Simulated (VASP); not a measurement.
The system is Ga4AsN3.

```
CELL_PARAMETERS angstrom
3.40201 0.00000 0.00000
0.00000 3.47182 4.89515
0.00000 -3.47182 4.89515
ATOMIC_POSITIONS crystal
N 0.00000 0.00151 0.00151
N 0.50000 0.00103 0.49629
N 0.50000 0.49629 0.00103
As 0.00000 0.50463 0.50463
Ga 0.50000 0.87731 0.87731
Ga 0.00000 0.91382 0.35995
Ga 0.00000 0.35995 0.91382
Ga 0.50000 0.34546 0.34546
```

- Program: VASP 6.6.1
- Task: relaxation of cell and atoms
- Functional: r2SCAN
- Potentials or basis: VASP PAW PBE potentials, release 64 (N, As, Ga_d)
- Cutoff: 600 eV
- k mesh: 8 × 4 × 4
- Occupations: fermi-dirac, width 0.02 eV
- Spin: no spin polarisation

At the start: pressure -4.3 GPa; volume 14.45 Å³/atom.

Task: How do energy, volume and symmetry change on relaxing?

Result: Over 14 steps the energy falls by 6.7 meV/atom and the volume is 13.98 Å³/atom (-3.3 %); space group Amm2 (No. 38, to 0.1 Å) before and after.

Step by step:
```tsv
step	energy change (eV)	largest force (eV/Å)	pressure (GPa)	volume (Å³)
1	0.0000	0.1483	-4.28	115.64
2	-0.0204	0.2647	3.72	109.29
3	-0.0516	0.0972	0.02	111.99
4	-0.0515	0.0929	-0.06	112.06
5	-0.0526	0.0378	-0.06	111.99
6	-0.0529	0.0240	-0.06	111.95
7	-0.0529	0.0314	-0.05	111.93
8	-0.0532	0.0282	0.07	111.82
9	-0.0532	0.0282	0.06	111.83
10	-0.0533	0.0158	-0.01	111.89
11	-0.0533	0.0167	-0.02	111.89
12	-0.0533	0.0054	-0.01	111.89
13	-0.0533	0.0055	-0.01	111.89
14	-0.0533	0.0030	0.01	111.87
```

Final structure:
```yaml
crystal:
  lattice:
    - [3.37867, 0.00000, 0.00000]
    - [0.00000, 3.43175, 4.82436]
    - [0.00000, -3.43175, 4.82436]
  atoms:
    - { symbol: N, position: [0.00000, 0.00137, 0.00137] }
    - { symbol: N, position: [0.50000, 0.00047, 0.49721] }
    - { symbol: N, position: [0.50000, 0.49721, 0.00047] }
    - { symbol: As, position: [0.00000, 0.50412, 0.50412] }
    - { symbol: Ga, position: [0.50000, 0.87657, 0.87657] }
    - { symbol: Ga, position: [0.00000, 0.91324, 0.36064] }
    - { symbol: Ga, position: [0.00000, 0.36064, 0.91324] }
    - { symbol: Ga, position: [0.50000, 0.34638, 0.34638] }
```

Caveat: the PAW data sets were made with another functional, which shifts forces and pressure a little.

The r2SCAN cell relaxation behind this (8 atoms in its input) took 53 min (wall time) on 4 MPI ranks of virtual AMD Turin. Launch command: `mpirun -np 4 vasp_std > vasp.out`. The host was shared with other jobs, which can slow a run.
